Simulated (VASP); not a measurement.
# TaS2 in VASP: single point with PBE+D3(BJ)

Aim: the single point of TaS2 with PBE+D3(BJ).

All numbers are computed with VASP 6.6.1; they aren't measurements. Logs are shortened: lines on timing, memory, paths and dates and some standing lists are left out, and cuts for length are marked.

## (1) The cell of the first run

The cell holds a slab with vacuum, 3 atoms: a = 3.302 Å, b = 3.302 Å, c = 25.920 Å, α = 90.00°, β = 90.00°, γ = 120.00°.

## (2) Single point, PBE+D3(BJ)

The input, INCAR:

```
SYSTEM = TaS2
  ALGO = Normal
  DIPOL = 0.5 0.5 0.359
  EDIFF = 1E-6
  ENCUT = 400
  GGA = PE
  GGA_COMPAT = .False.
  IDIPOL = 3
  ISIF = 2
  ISMEAR = 0
  IVDW = 12
  LASPH = .True.
  LCHARG = .False.
  LDIPOL = .True.
  LREAL = .False.
  LWAVE = .False.
  NBANDS = 18
  NELM = 120
  NELMDL = -8
  PREC = Accurate
  SIGMA = 0.04
```

The input, KPOINTS:

```
k-points
0
Gamma
  12 12 1
  0 0 0
```

The input, POSCAR:

```
TaS2
1.0
    3.3015180187      0.0000000000      0.0000000000
   -1.6507590094      2.8591984753      0.0000000000
    0.0000000000      0.0000000000     25.9200000000
S Ta
2 1
Direct
    0.6666666667      0.3333333333      0.2987721348
    0.6666666667      0.3333333333      0.4198478647
    0.3333333333      0.6666666667      0.3593698539
```

Potentials or basis: VASP PAW PBE potentials, release 64 (S, Ta_pv).

The run is started by

```sh
$ cat potpaw_PBE.64/S/POTCAR potpaw_PBE.64/Ta_pv/POTCAR > POTCAR
$ mpirun -np 1 vasp_std > vasp.out
```

OUTCAR:

```text
SYSTEM = TaS2
   EDIFF = 1E-6
   ENCUT = 400
   GGA = PE
   ISIF = 2
   ISMEAR = 0
   IVDW = 12
   LASPH = .True.
   LREAL = .False.
   NELM = 120
   NELMDL = -8
   PREC = Accurate
 IVDW          = 12

 ion  position               nearest neighbor table
   1  0.667  0.333  0.299-   3 2.47   3 2.47   3 2.47
   2  0.667  0.333  0.420-   3 2.47   3 2.47   3 2.47
   3  0.333  0.667  0.359-   2 2.47   2 2.47   2 2.47   1 2.47   1 2.47   1 2.47

  LATTYP: Found a hexagonal cell.
 ALAT       =     3.3015180187
 C/A-ratio  =     7.8509339804

  Lattice vectors:

 A1 = (   3.3015180187,   0.0000000000,   0.0000000000)
 A2 = (  -1.6507590094,   2.8591984753,   0.0000000000)
 A3 = (   0.0000000000,   0.0000000000,  25.9200000000)

Analysis of symmetry for initial positions (statically):
=====================================================================
 Subroutine PRICEL returns:
 Original cell was already a primitive cell.

 Routine SETGRP: Setting up the symmetry group for a
 hexagonal supercell.

 Subroutine GETGRP returns: Found  6 space group operations
 (whereof  6 operations were pure point group operations)
 out of a pool of 24 trial point group operations.

The static configuration has the point symmetry C_3v.

Analysis of symmetry for dynamics (positions and initial velocities):
=====================================================================
 Subroutine PRICEL returns:
 Original cell was already a primitive cell.

 Routine SETGRP: Setting up the symmetry group for a
 hexagonal supercell.

 Subroutine GETGRP returns: Found  6 space group operations
 (whereof  6 operations were pure point group operations)
 out of a pool of 24 trial point group operations.

The dynamic configuration has the point symmetry C_3v.

 Subroutine INISYM returns: Found  6 space group operations
 (whereof  6 operations are pure point group operations),
 and found     1 'primitive' translations

----------------------------------------------------------------------------------------

                                     Primitive cell

  volume of cell :     244.6769

  direct lattice vectors                    reciprocal lattice vectors
     3.301518019  0.000000000  0.000000000     0.302890971  0.174874184  0.000000000
    -1.650759009  2.859198475  0.000000000     0.000000000  0.349748368  0.000000000
     0.000000000  0.000000000 25.920000000     0.000000000  0.000000000  0.038580247

  length of vectors
     3.301518019  3.301518019 25.920000000     0.349748368  0.349748368  0.038580247

  position of ions in fractional coordinates (direct lattice)
     0.666666667  0.333333333  0.298772135
     0.666666667  0.333333333  0.419847865
     0.333333333  0.666666667  0.359369854

  ion indices of the primitive-cell ions
   primitive index   ion index
                 1           1
                 2           2
                 3           3

----------------------------------------------------------------------------------------

 KPOINTS: k-points

Automatic generation of k-mesh.
 Grid dimensions read from file:
 generate k-points for:   12   12    1

 Generating k-lattice:

  Cartesian coordinates                     Fractional coordinates (reciprocal lattice)
     0.025240914  0.014572849  0.000000000     0.083333333  0.000000000  0.000000000
     0.000000000  0.029145697  0.000000000     0.000000000  0.083333333  0.000000000
     0.000000000  0.000000000  0.038580247     0.000000000  0.000000000  1.000000000

  Length of vectors
     0.029145697  0.029145697  0.038580247

  Shift w.r.t. Gamma in fractional coordinates (k-lattice)
     0.000000000  0.000000000  0.000000000

 Subroutine IBZKPT returns following result:
 ===========================================

 Found     19 irreducible k-points:

 Following reciprocal coordinates:
            Coordinates               Weight
  0.000000  0.000000  0.000000      1.000000
  0.083333  0.000000  0.000000      6.000000
  0.166667  0.000000  0.000000      6.000000
  0.250000  0.000000  0.000000      6.000000
  0.333333  0.000000  0.000000      6.000000
  0.416667 -0.000000  0.000000      6.000000
[... 11 lines left out ...]
  0.333333  0.250000  0.000000     12.000000
  0.333333  0.333333  0.000000      2.000000
   k-points           NKPTS =     19   k-points in BZ     NKDIM =     19   number of bands    NBANDS=     18
   number of dos      NEDOS =    301   number of ions     NIONS =      3
   total plane-waves  NPLWV = 103680
   dimension x,y,z NGX =    24 NGY =   24 NGZ =  180
   dimension x,y,z NGXF=    48 NGYF=   48 NGZF=  360
   ions per type =               2   1
   NGX,Y,Z   is equivalent  to a cutoff of  12.09, 12.09, 11.54 a.u.
   NGXF,Y,Z  is equivalent  to a cutoff of  24.17, 24.17, 23.09 a.u.
 SYSTEM =  TaS2
   PREC   = accura    normal or accurate (medium, high low for compatibility)
   ISTART =      0    job   : 0-new  1-cont  2-samecut
   ICHARG =      2    charge: 1-file 2-atom 10-const
   ISPIN  =      1    spin polarized calculation?
   LNONCOLLINEAR =      F non collinear calculations
   LSORBIT =      F    spin-orbit coupling
   LASPH  =      T    aspherical Exc in radial PAW
   ENCUT  =  400.0 eV  29.40 Ry    5.42 a.u.   5.38  5.38 42.27*2*pi/ulx,y,z
   NELM   =    120;   NELMIN=  2; NELMDL= -8     # of ELM steps
   EDIFF  = 0.1E-05   stopping-criterion for ELM
   LREAL  =      F    real-space projection
   EDIFFG = 0.1E-04   stopping-criterion for IOM
   NSW    =      0    number of steps for IOM
   IBRION =     -1    ionic relax: 0-MD 1-quasi-New 2-CG
   NFREE  =      0    steps in history (QN), initial steepest desc. (CG)
   ISIF   =      2    stress and relaxation
   ISYM   =      2    0-nonsym 1-usesym 2-fastsym
   POTIM  = 0.5000    time-step for ionic-motion
   TEBEG  =    0.0;   TEEND  =   0.0 temperature during run
   PSTRESS=    0.0 pullay stress
   NELECT =      23.0000    total number of electrons
   NUPDOWN=      -1.0000    fix difference up-down
   EMIN   =  10.00;   EMAX   =-10.00  energy-range for DOS
   EFERMI =   0.00;   METHOD = LEGACY
   ISMEAR =     0;   SIGMA  =   0.04  broadening in eV -4-tet -1-fermi 0-gaus
   EFERMI_NEDOS =   21; number of points for ismear=-14 and -15
   IALGO  =     38    algorithm
   IMIX   =      4    mixing-type and parameters
     AMIX     =   0.40;   BMIX     =  1.00
     AMIX_MAG =   1.60;   BMIX_MAG =  1.00
  volume/ion in A,a.u.               =      81.56       550.39
  Fermi-wavevector in a.u.,A,eV,Ry     =   0.744366  1.406648  7.538724  0.554081
  Thomas-Fermi vector in A             =   1.839700
   LORBIT       =      0    0 simple, 1 ext, 2 COOP (PROOUT), +10 PAW based schemes
   GGA     = PE    functional components
   LHFCALC =     F    Hartree Fock is set to
   AEXX    =    0.0000 exact exchange contribution
   IVDW    =    12    specifies the selected vdW correction
   LEPSILON=     F    determine dielectric tensor
   LRPA    =     F    only Hartree local field effects (RPA)
 non-spin polarized calculation
 Gauss-broadening in eV      SIGMA  =   0.04
  energy-cutoff  :      400.00
  volume of cell :      244.68
 maximum number of plane-waves:      4525
 NGX is ok and might be reduce to    24
   NGX = 11   NGY = 11   NGZ = 85

 number of electron      22.9999994 magnetization

 dipolmoment           0.000000      0.000000     -0.000376 electrons x Angstroem

 Free energy of the ion-electron system (eV)
  ---------------------------------------------------
  ext. energy  EPLUGINS =         0.00000000
  ---------------------------------------------------
  free energy    TOTEN  =       -23.20323125 eV

  energy without entropy =      -23.20195560  energy(sigma->0) =      -23.20259343

 E-fermi :  -3.3848     XC(G=0):  -2.8712

 val. band max:       -3.3848816826   @ k =   0.2500   0.0000   0.0000
 cond. band min:      -3.3229667376   @ k =   0.3333   0.1667   0.0000
 fundamental gap:      0.0619149450
 Fermi energy:        -3.3847821183

 k-point     1 :       0.0000    0.0000    0.0000
  band No.  band energies     occupation
      1     -37.8663      2.00000
      2     -37.7395      2.00000
      3     -37.7395      2.00000
      4     -17.4640      2.00000
      5     -15.8989      2.00000
      6      -9.0395      2.00000
[... 10 lines left out ...]
     17       1.3970      0.00000
     18       2.2065      0.00000

 k-point     2 :       0.0833    0.0000    0.0000
  band No.  band energies     occupation
      1     -37.8620      2.00000
      2     -37.7621      2.00000
      3     -37.7447      2.00000
      4     -17.3626      2.00000
      5     -15.8678      2.00000
      6      -8.9159      2.00000
[... 10 lines left out ...]
     17       1.8298      0.00000
     18       2.3379      0.00000

 k-point     3 :       0.1667    0.0000    0.0000
  band No.  band energies     occupation
      1     -37.8504      2.00000
      2     -37.8234      2.00000
      3     -37.7587      2.00000
      4     -17.0756      2.00000
      5     -15.7799      2.00000
      6      -8.5801      2.00000
[... 10 lines left out ...]
     17       2.5247      0.00000
     18       2.7116      0.00000

 k-point     4 :       0.2500    0.0000    0.0000
  band No.  band energies     occupation
      1     -37.9059      2.00000
      2     -37.8345      2.00000
      3     -37.7779      2.00000
      4     -16.6554      2.00000
      5     -15.6521      2.00000
      6      -8.2264      2.00000
[... 270 lines left out ...]
      4     -15.6808      2.00000
      5     -15.3426      2.00000
      6      -8.4325      2.00000
[... 10 lines left out ...]
     17       3.7961      0.00000
     18       4.7495      0.00000

 k-point    18 :       0.3333    0.2500    0.0000
  band No.  band energies     occupation
      1     -38.0110      2.00000
      2     -37.9108      2.00000
      3     -37.7967      2.00000
      4     -15.4769      2.00000
      5     -15.2738      2.00000
      6      -8.3909      2.00000
[... 10 lines left out ...]
     17       3.3766      0.00000
     18       4.5895      0.00000

 k-point    19 :       0.3333    0.3333    0.0000
  band No.  band energies     occupation
      1     -37.9866      2.00000
      2     -37.9490      2.00000
      3     -37.7945      2.00000
      4     -15.4030      2.00000
      5     -15.2447      2.00000
      6      -8.3934      2.00000
[... 10 lines left out ...]
     17       3.6964      0.00000
     18       3.9560      0.00000

------------------------ aborting loop because EDIFF is reached ----------------------------------------

 vacuum level on the upper side and lower side of the slab       (xc-potential included)        -0.012        -0.005

 Edisp (eV)   -0.87093

 E8    (eV) :    -0.3972

  FORCE on cell =-STRESS in cart. coord.  units (eV):
  Direction    XX          YY          ZZ          XY          YZ          ZX
  --------------------------------------------------------------------------------------
  -------------------------------------------------------------------------------------
  Total       0.29031     0.29031     0.09612    -0.00000     0.00000    -0.00000
  in kB       1.90100     1.90100     0.62941    -0.00000     0.00000    -0.00000
  external pressure =        1.48 kB  Pullay stress =        0.00 kB

 VOLUME and BASIS-vectors are now :
 -----------------------------------------------------------------------------
  energy-cutoff  :      400.00
  volume of cell :      244.68
      direct lattice vectors                 reciprocal lattice vectors
     3.301518019  0.000000000  0.000000000     0.302890971  0.174874184  0.000000000
    -1.650759009  2.859198475  0.000000000     0.000000000  0.349748368  0.000000000
     0.000000000  0.000000000 25.920000000     0.000000000  0.000000000  0.038580247

 POSITION                                       TOTAL-FORCE (eV/Angst)
 -----------------------------------------------------------------------------------
      1.65076      0.95307      7.74417         0.000000     -0.000000     -0.020776
      1.65076      0.95307     10.88246        -0.000000      0.000000      0.057977
     -0.00000      1.90613      9.31487        -0.000000     -0.000000     -0.037200
 -----------------------------------------------------------------------------------
    total drift:                               -0.000000      0.000000      0.000144

  FREE ENERGIE OF THE ION-ELECTRON SYSTEM (eV)
  ---------------------------------------------------
  free  energy   TOTEN  =       -24.0741592766 eV

  energy  without entropy=      -24.0728836243  energy(sigma->0) =      -24.07352145

 vacuum level on the upper side and lower side of the slab         2.491         2.498
```

Run time: 2 min. Hardware: 1 thread of Intel Xeon (Emerald Rapids), shared host; peak memory 0.33 GiB.

Results:

```
Free energy                : -24.0742 eV
Largest force              : 0.058 eV/Å
Band gap on the k mesh     : zero (an odd number of electrons rules out a gap without spin polarisation)
Dispersion energy per atom : -0.290 eV
```

Forces on the atoms (eV/Å):
```
S    0.000  0.000 -0.021
S    0.000  0.000  0.058
Ta   0.000  0.000 -0.037
```

Caveat: spin-orbit coupling is left out, which moves the levels of the heavy elements; an odd number of electrons without spin polarisation forces a metal; a magnetic or distorted state may lie lower.

The gap in the log of VASP goes by the Fermi energy; the results here count the filled bands.